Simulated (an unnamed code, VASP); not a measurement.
Two plane-wave programs on B5P

The input INCAR:

```
ALGO = Normal ; EDIFF = 1E-7
EDIFFG = -0.01 ; ENCUT = 500
GGA = PE ; GGA_COMPAT = False
IBRION = 2 ; ISIF = 3
ISMEAR = 0 ; LASPH = True
LCHARG = False ; LREAL = False
LWAVE = False ; NELM = 120
NELMIN = 4 ; NSW = 100
PREC = Accurate ; SIGMA = 0.1
```

Contents of KPOINTS:

```
k-points
0
Gamma
  8 8 8
```

Contents of POSCAR:

```
B5P
1.0
    4.2450185698     -2.9647384826      0.0000000000
    4.2450185698      2.9647384826      0.0000000000
   -2.9715981705      0.0000000000      4.1514680505
B P
10 2
Direct
    0.8198093812      0.3182117632      0.9291792106
    0.3182117632      0.8198093812      0.9291792106
    0.1801906188      0.6817882368      0.0708207894
    0.6817882368      0.1801906188      0.0708207894
    0.0047171458      0.0047171458      0.6706181330
    0.9952828542      0.9952828542      0.3293818670
    0.9987660279      0.6590257786      0.6646635750
    0.0012339721      0.3409742214      0.3353364250
    0.6590257786      0.9987660279      0.6646635750
    0.3409742214      0.0012339721      0.3353364250
    0.2898806869      0.2898806869      0.1022543350
    0.7101193131      0.7101193131      0.8977456650
```

Input for the unnamed code:

```yaml
crystal:
  lattice:
    - [4.2450185698, -2.9647384826, 0.0]
    - [4.2450185698, 2.9647384826, 0.0]
    - [-2.9715981705, 0.0, 4.1514680505]
  atoms:
    - { symbol: B, position: [0.8198093812, 0.3182117632, 0.9291792106] }
    - { symbol: B, position: [0.3182117632, 0.8198093812, 0.9291792106] }
    - { symbol: B, position: [0.1801906188, 0.6817882368, 0.0708207894] }
    - { symbol: B, position: [0.6817882368, 0.1801906188, 0.0708207894] }
    - { symbol: B, position: [0.0047171458, 0.0047171458, 0.670618133] }
    - { symbol: B, position: [0.9952828542, 0.9952828542, 0.329381867] }
    - { symbol: B, position: [0.9987660279, 0.6590257786, 0.664663575] }
    - { symbol: B, position: [0.0012339721, 0.3409742214, 0.335336425] }
    - { symbol: B, position: [0.6590257786, 0.9987660279, 0.664663575] }
    - { symbol: B, position: [0.3409742214, 0.0012339721, 0.335336425] }
    - { symbol: P, position: [0.2898806869, 0.2898806869, 0.102254335] }
    - { symbol: P, position: [0.7101193131, 0.7101193131, 0.897745665] }
basis:
  ecutwfc: 420
kpoints:
  mp_grid: { grid: [8, 8, 8] }
hamiltonian:
  xc: pbe
scf:
  occupations: { method: gaussian, width: 0.1 }
output:
  forces: true
  stress: true
  eigenvalues: true
relax:
  adjacent_minimum: "off"
  f_tol: 0.01
  max_steps: 80
  cell: { stress_tol: 0.05 }
```

Alike in both runs: task relaxation of cell and atoms; functional PBE; k mesh 8 × 8 × 8; occupations gaussian, width 0.1 eV; no spin polarisation.

|  | VASP | unnamed code |
| --- | --- | --- |
| version | VASP 6.6.1 | unnamed code |
| potentials or method | VASP PAW PBE potentials, release 64 (B, P) | scalar-relativistic, plane waves, PAW |
| plane-wave cutoff (eV) | 500 | 420 |
| valence electrons in the cell | 40 | 40 |

```csv
,VASP,unnamed code,unnamed code less VASP
"gap on the k mesh at the Fermi level, each at its own relaxed structure (eV)",none,none,-
relaxed volume (Å³/atom),8.69,8.70,+0.005
relaxed length of the cell vector where the two differ most in proportion (Å),5.173,5.174,+0.0010
```

A gap of «none» marks a metal or a gap that the smearing closes.

Run times:

- unnamed code: 5.3 min of wall time on 1 thread of an Intel Xeon at 2.5 GHz (Skylake/Cascade Lake), started by `dft run input.yaml --threads 1 --pin off --max-ram 2560MiB --backend cpu --events-out ev --progress --plain --runs-dir out`.

Each time is that of a single run on a host shared with other jobs, which can slow it. The unnamed code's time covers its whole relaxation, of 7 steps. The unnamed code was a development build. These times show the scale of the cost.
